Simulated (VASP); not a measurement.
# Cu3Sb (Pm-3m) in VASP: further runs, part 2 of 2

VASP 6.6.1. The steps go on from the part before.

## (3) Single point, LDA

Input file INCAR:

```
PREC     = Accurate       # precision mode
ENCUT    = 600            # plane-wave cutoff, eV
EDIFF    = 1E-6           # SCF threshold, eV
ISMEAR   = -1             # smearing method
SIGMA    = 0.1            # smearing width, eV
LREAL    = False          # projectors in reciprocal space
LASPH    = True           # aspherical terms in the spheres
NELM     = 120            # most SCF steps
ALGO     = Normal         # electronic algorithm
ISIF     = 2              # what is computed and relaxed
LWAVE    = False          # write WAVECAR
LCHARG   = True           # write CHGCAR
GGA      = CA             # functional
LELF     = True           # ELF
LVHAR    = True         
NBANDS   = 27             # bands
GGA_COMPAT= False
```

Input file KPOINTS:

```
regular mesh
0
Gamma
  7 7 7
```

Input file POSCAR:

```
Cu3Sb
1.0
    3.7977581325      0.0000000000      0.0000000000
    0.0000000000      3.7977581325      0.0000000000
    0.0000000000      0.0000000000      3.7977581325
Sb Cu
1 3
Direct
    0.0000000000      0.0000000000      0.0000000000
    0.0000000000      0.5000000000      0.5000000000
    0.5000000000      0.0000000000      0.5000000000
    0.5000000000      0.5000000000      0.0000000000
```

Potentials or basis: VASP PAW LDA potentials, release 64 (Sb, Cu).

Started as:

```sh
> cat potpaw_LDA.64/Sb/POTCAR potpaw_LDA.64/Cu/POTCAR > POTCAR
> mpirun -np 1 vasp_std > vasp.out
```

OUTCAR:

```text
PREC = Accurate
   ENCUT = 600
   EDIFF = 1E-6
   ISMEAR = -1
   LREAL = False
   LASPH = True
   NELM = 120
   ISIF = 2
   GGA = CA

 ion  position               nearest neighbor table
   1  0.000  0.000  0.000-   2 2.69   3 2.69   4 2.69   2 2.69   3 2.69   2 2.69   4 2.69   2 2.69
                             3 2.69   4 2.69   3 2.69   4 2.69
   2  0.000  0.500  0.500-   1 2.69   3 2.69   4 2.69   1 2.69   4 2.69   1 2.69   3 2.69   1 2.69
                             3 2.69   4 2.69   4 2.69   3 2.69
   3  0.500  0.000  0.500-   1 2.69   2 2.69   4 2.69   1 2.69   4 2.69   2 2.69   4 2.69   4 2.69
                             1 2.69   2 2.69   1 2.69   2 2.69
   4  0.500  0.500  0.000-   1 2.69   2 2.69   3 2.69   2 2.69   3 2.69   1 2.69   3 2.69   3 2.69
                             1 2.69   2 2.69   2 2.69   1 2.69

  LATTYP: Found a simple cubic cell.
 ALAT       =     3.7977581325

  Lattice vectors:

 A1 = (   3.7977581325,   0.0000000000,   0.0000000000)
 A2 = (   0.0000000000,   3.7977581325,   0.0000000000)
 A3 = (   0.0000000000,   0.0000000000,   3.7977581325)

Analysis of symmetry for initial positions (statically):
=====================================================================
 Subroutine PRICEL returns:
 Original cell was already a primitive cell.

 Routine SETGRP: Setting up the symmetry group for a
 simple cubic supercell.

 Subroutine GETGRP returns: Found 48 space group operations
 (whereof 48 operations were pure point group operations)
 out of a pool of 48 trial point group operations.

The static configuration has the point symmetry O_h .

Analysis of symmetry for dynamics (positions and initial velocities):
=====================================================================
 Subroutine PRICEL returns:
 Original cell was already a primitive cell.

 Routine SETGRP: Setting up the symmetry group for a
 simple cubic supercell.

 Subroutine GETGRP returns: Found 48 space group operations
 (whereof 48 operations were pure point group operations)
 out of a pool of 48 trial point group operations.

The dynamic configuration has the point symmetry O_h .

 Subroutine INISYM returns: Found 48 space group operations
 (whereof 48 operations are pure point group operations),
 and found     1 'primitive' translations

----------------------------------------------------------------------------------------

                                     Primitive cell

  volume of cell :      54.7749

  direct lattice vectors                    reciprocal lattice vectors
     3.797758132  0.000000000  0.000000000     0.263313240  0.000000000  0.000000000
     0.000000000  3.797758132  0.000000000     0.000000000  0.263313240  0.000000000
     0.000000000  0.000000000  3.797758132     0.000000000  0.000000000  0.263313240

  length of vectors
     3.797758132  3.797758132  3.797758132     0.263313240  0.263313240  0.263313240

  position of ions in fractional coordinates (direct lattice)
     0.000000000  0.000000000  0.000000000
     0.000000000  0.500000000  0.500000000
     0.500000000  0.000000000  0.500000000
     0.500000000  0.500000000  0.000000000

  ion indices of the primitive-cell ions
   primitive index   ion index
                 1           1
                 2           2
[... 24 lines left out ...]
 Subroutine IBZKPT returns following result:
 ===========================================

 Found     20 irreducible k-points:

 Following reciprocal coordinates:
            Coordinates               Weight
  0.000000  0.000000  0.000000      1.000000
  0.142857  0.000000  0.000000      6.000000
  0.285714  0.000000  0.000000      6.000000
  0.428571  0.000000  0.000000      6.000000
  0.142857  0.142857  0.000000     12.000000
  0.285714  0.142857  0.000000     24.000000
[... 12 lines left out ...]
  0.428571  0.428571  0.285714     24.000000
  0.428571  0.428571  0.428571      8.000000
   k-points           NKPTS =     20   k-points in BZ     NKDIM =     20   number of bands    NBANDS=     27
   number of dos      NEDOS =    301   number of ions     NIONS =      4
   total plane-waves  NPLWV =  27000
   dimension x,y,z NGX =    30 NGY =   30 NGZ =   30
   dimension x,y,z NGXF=    60 NGYF=   60 NGZF=   60
   ions per type =               1   3
   NGX,Y,Z   is equivalent  to a cutoff of  13.13, 13.13, 13.13 a.u.
   NGXF,Y,Z  is equivalent  to a cutoff of  26.26, 26.26, 26.26 a.u.
 SYSTEM =  unknown system
   PREC   = accura    normal or accurate (medium, high low for compatibility)
   ISTART =      0    job   : 0-new  1-cont  2-samecut
   ICHARG =      2    charge: 1-file 2-atom 10-const
   ISPIN  =      1    spin polarized calculation?
   LNONCOLLINEAR =      F non collinear calculations
   LSORBIT =      F    spin-orbit coupling
   LASPH  =      T    aspherical Exc in radial PAW
   ENCUT  =  600.0 eV  44.10 Ry    6.64 a.u.   7.59  7.59  7.59*2*pi/ulx,y,z
   NELM   =    120;   NELMIN=  2; NELMDL= -5     # of ELM steps
   EDIFF  = 0.1E-05   stopping-criterion for ELM
   LREAL  =      F    real-space projection
   EDIFFG = 0.1E-04   stopping-criterion for IOM
   NSW    =      0    number of steps for IOM
   IBRION =     -1    ionic relax: 0-MD 1-quasi-New 2-CG
   NFREE  =      0    steps in history (QN), initial steepest desc. (CG)
   ISIF   =      2    stress and relaxation
   ISYM   =      2    0-nonsym 1-usesym 2-fastsym
   POTIM  = 0.5000    time-step for ionic-motion
   TEBEG  =    0.0;   TEEND  =   0.0 temperature during run
   PSTRESS=    0.0 pullay stress
   NELECT =      38.0000    total number of electrons
   NUPDOWN=      -1.0000    fix difference up-down
   EMIN   =  10.00;   EMAX   =-10.00  energy-range for DOS
   EFERMI =   0.00;   METHOD = LEGACY
   ISMEAR =    -1;   SIGMA  =   0.10  broadening in eV -4-tet -1-fermi 0-gaus
   EFERMI_NEDOS =   21; number of points for ismear=-14 and -15
   IALGO  =     38    algorithm
   IMIX   =      4    mixing-type and parameters
     AMIX     =   0.40;   BMIX     =  1.00
     AMIX_MAG =   1.60;   BMIX_MAG =  1.00
  volume/ion in A,a.u.               =      13.69        92.41
  Fermi-wavevector in a.u.,A,eV,Ry     =   1.449246  2.738678 28.576500  2.100313
  Thomas-Fermi vector in A             =   2.566994
   LORBIT       =      0    0 simple, 1 ext, 2 COOP (PROOUT), +10 PAW based schemes
   GGA     = CA    functional components
   LHFCALC =     F    Hartree Fock is set to
   AEXX    =    0.0000 exact exchange contribution
   IVDW    =     0    specifies the selected vdW correction
   LEPSILON=     F    determine dielectric tensor
   LRPA    =     F    only Hartree local field effects (RPA)
 non-spin polarized calculation
  energy-cutoff  :      600.00
  volume of cell :       54.77
 maximum number of plane-waves:      1841
   NGX = 15   NGY = 15   NGZ = 15

 number of electron      37.9999966 magnetization

 Free energy of the ion-electron system (eV)
  ---------------------------------------------------
  ext. energy  EPLUGINS =         0.00000000
  ---------------------------------------------------
  free energy    TOTEN  =       -18.60934907 eV

  energy without entropy =      -18.57881682  energy(sigma->0) =      -18.59408294

 E-fermi :   9.6910     XC(G=0): -12.6547

 val. band max:        9.6088111959   @ k =   0.2857   0.1429   0.0000
 cond. band min:       9.9191763928   @ k =   0.4286   0.2857   0.1429
 fundamental gap:      0.3103651969
 Fermi energy:         9.6909550365

 k-point     1 :       0.0000    0.0000    0.0000
  band No.  band energies     occupation
      1      -3.3081      2.00000
      2       4.4085      2.00000
      3       5.0706      2.00000
      4       5.0706      2.00000
      5       5.3737      2.00000
      6       5.3737      2.00000
[... 589 lines left out ...]
     26      22.6672      0.00000
     27      24.8670      0.00000

------------------------ aborting loop because EDIFF is reached ----------------------------------------

  FORCE on cell =-STRESS in cart. coord.  units (eV):
  Direction    XX          YY          ZZ          XY          YZ          ZX
  --------------------------------------------------------------------------------------
  -------------------------------------------------------------------------------------
  Total        0.0763906      0.0763906      0.0763906     -0.0000000      0.0000000      0.0000000
  in kB        2.2344396      2.2344396      2.2344396     -0.0000000      0.0000000      0.0000000
  external PRESSURE =       2.2344396 kB  Pullay stress =       0.0000000 kB

 VOLUME and BASIS-vectors are now :
 -----------------------------------------------------------------------------
  energy-cutoff  :      600.00
  volume of cell :       54.77
      direct lattice vectors                 reciprocal lattice vectors
     3.797758132  0.000000000  0.000000000     0.263313240  0.000000000  0.000000000
     0.000000000  3.797758132  0.000000000     0.000000000  0.263313240  0.000000000
     0.000000000  0.000000000  3.797758132     0.000000000  0.000000000  0.263313240

 POSITION                                       TOTAL-FORCE (eV/Angst)
 -----------------------------------------------------------------------------------
      0.00000      0.00000      0.00000         0.000000      0.000000      0.000000
      0.00000      1.89888      1.89888         0.000000      0.000000      0.000000
      1.89888      0.00000      1.89888         0.000000      0.000000      0.000000
      1.89888      1.89888      0.00000         0.000000      0.000000      0.000000
 -----------------------------------------------------------------------------------
    total drift:                                0.000000      0.000000     -0.000000

  FREE ENERGIE OF THE ION-ELECTRON SYSTEM (eV)
  ---------------------------------------------------
  free  energy   TOTEN  =       -18.6093490693 eV

  energy  without entropy=      -18.5788168151  energy(sigma->0) =      -18.59408294
```

It took 34 s on 1 thread of Intel Xeon 8481C, shared host; peak memory 0.17 GiB.

What came out:

```
Free energy            : -18.6093 eV
Pressure               : 0.2 GPa
Band gap on the k mesh : zero (bands 19 and 20 overlap by 2.48 eV)
```

Levels at points of the mesh, in eV from the Fermi level:
```tsv
k point	band 17	band 18	band 19	band 20	band 21	band 22
(0.00, 0.00, 0.00)	-2.20	-2.20	-2.20	0.94	3.52	3.52
```

Caveat: spin-orbit coupling is left out, which moves the levels of the heavy elements.

The gap in the log of VASP goes by the Fermi energy; the results here count the filled bands.